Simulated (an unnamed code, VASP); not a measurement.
## BaO in VASP and in the unnamed code

```
Ba O
1.0
     0.00000    2.77194    2.77194
     2.77194    0.00000    2.77194
     2.77194    2.77194    0.00000
Ba O
1 1
Direct
  0.00000 0.00000 0.00000
  0.50000 0.50000 0.50000
```

Alike in both runs: task single point; functional r2SCAN0; k mesh 6 × 6 × 6; no spin polarisation.

|  | VASP | unnamed code |
| --- | --- | --- |
| version | VASP 6.6.1 | unnamed code |
| potentials or method | VASP PAW PBE potentials, release 64 (Ba_sv, O) | plane waves, PAW |
| plane-wave cutoff (eV) | 580 | 500 |
| occupations | gaussian, width 0.01 eV | fixed |
| valence electrons in the cell | 16 | 16 |

The unnamed code gave:

```
gap on the k mesh at the Fermi level (eV) : 4.27
pressure (GPa)                            : -1.0
```

**Question.** Which values does VASP return?

**Answer.** gap on the k mesh at the Fermi level (eV): 4.22; pressure (GPa): 0.5.

VASP's potentials were made for PBE, not for r2SCAN0. The unnamed code's warnings: stress exchange threshold loose, stress scf threshold loose.

Spin-orbit coupling is off throughout.

Run times:

- unnamed code: 34 s of wall time on 2 threads (processor not recorded), started by `dft run input.yaml --threads 2 --pin off --max-ram 4608MiB --backend cpu --events-out ev --progress --plain --runs-dir out`.

Each time is that of a single run on a host shared with other jobs, which can slow it. A time includes anything else that the run computed. The unnamed code was a development build. These times show the scale of the cost.
